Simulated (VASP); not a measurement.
Input of a VASP 6.6.1 run:

Contents of INCAR:

```
PREC     = Accurate       # precision mode
ENCUT    = 520            # plane-wave cutoff, eV
EDIFF    = 1E-6           # SCF threshold, eV
ISMEAR   = 0              # smearing method
SIGMA    = 0.05           # smearing width, eV
LREAL    = F              # projectors in reciprocal space
LASPH    = T              # aspherical terms in the spheres
NELM     = 120            # most SCF steps
ALGO     = Normal         # electronic algorithm
ISIF     = 2              # what is computed and relaxed
LWAVE    = F              # write WAVECAR
LCHARG   = F              # write CHGCAR
GGA      = PS             # functional
NBANDS   = 47             # bands
GGA_COMPAT= F
```

KPOINTS

```
Automatic mesh
0
Gamma
  2 2 2
```

POSCAR

```
Mg9O8
1.0
    0.0000000000      4.2665000000      4.2665000000
    4.2665000000      0.0000000000      4.2665000000
    4.2665000000      4.2665000000      0.0000000000
Mg O
9 8
Direct
   -0.0867335052      0.0300751201      0.0276208836
    0.0030834408      0.0002912223      0.4979581624
    0.0040444158      0.5004606821     -0.0017568264
    0.0040337513      0.5007319817      0.4966935427
    0.5176567444      0.0174549396      0.0188176491
    0.5176131490      0.0174603305      0.4466195945
    0.5212137583      0.4394286886      0.0195871323
    0.5102723544      0.4963143092      0.4966970585
    0.3466853393      0.8774018516      0.8885022852
    0.2368090941      0.2539207782      0.2546597914
    0.2637063167      0.2575424821      0.7386464315
    0.2628456580      0.7409555842      0.2664387671
    0.2625804524      0.7421527013      0.7297678425
    0.7556410407      0.2555526778      0.2570649244
    0.7558167116      0.2559596859      0.7307962030
    0.7536924880      0.7342936833      0.2561396930
    0.7383509903      0.7559375366      0.7524984179
```

Potentials or basis: VASP PAW PBE potentials, release 64 (Mg, O).

Run with:

```console
$ cat potpaw_PBE.64/Mg/POTCAR potpaw_PBE.64/O/POTCAR > POTCAR
$ mpirun -np 1 vasp_std > vasp.out
```

Task: What does it give for the largest force?

Result: 0.041 eV/Å.

Task: Predict the pressure.

Result: 29.1 GPa.

Task: What does it give for the band gap on the k mesh?

Result: Zero (bands 33 and 34 overlap by 0.42 eV).

Forces on the atoms (eV/Å):
```
Mg  -0.005  0.017  0.004
Mg   0.003 -0.004  0.006
Mg   0.006  0.008 -0.005
Mg  -0.008 -0.004 -0.001
Mg   0.004  0.002 -0.002
Mg  -0.006 -0.005  0.001
Mg   0.006 -0.004  0.001
Mg  -0.001  0.000  0.004
Mg   0.008 -0.005 -0.006
O   -0.003  0.004  0.006
O    0.021 -0.022  0.027
O    0.014  0.019 -0.023
O   -0.025 -0.016 -0.023
O    0.001 -0.004 -0.001
O    0.002  0.000 -0.006
O   -0.003 -0.004  0.001
O   -0.016  0.018  0.016
```

Caveat: the k points lie up to 0.64 Å⁻¹ apart; the PAW data sets were made with another functional, which shifts forces and pressure a little.

Timing: the PBEsol single point behind this (17 atoms in its input) took 92 s (wall time) on one MPI rank of Intel Xeon (Emerald Rapids). The host was shared, so the time is rough.
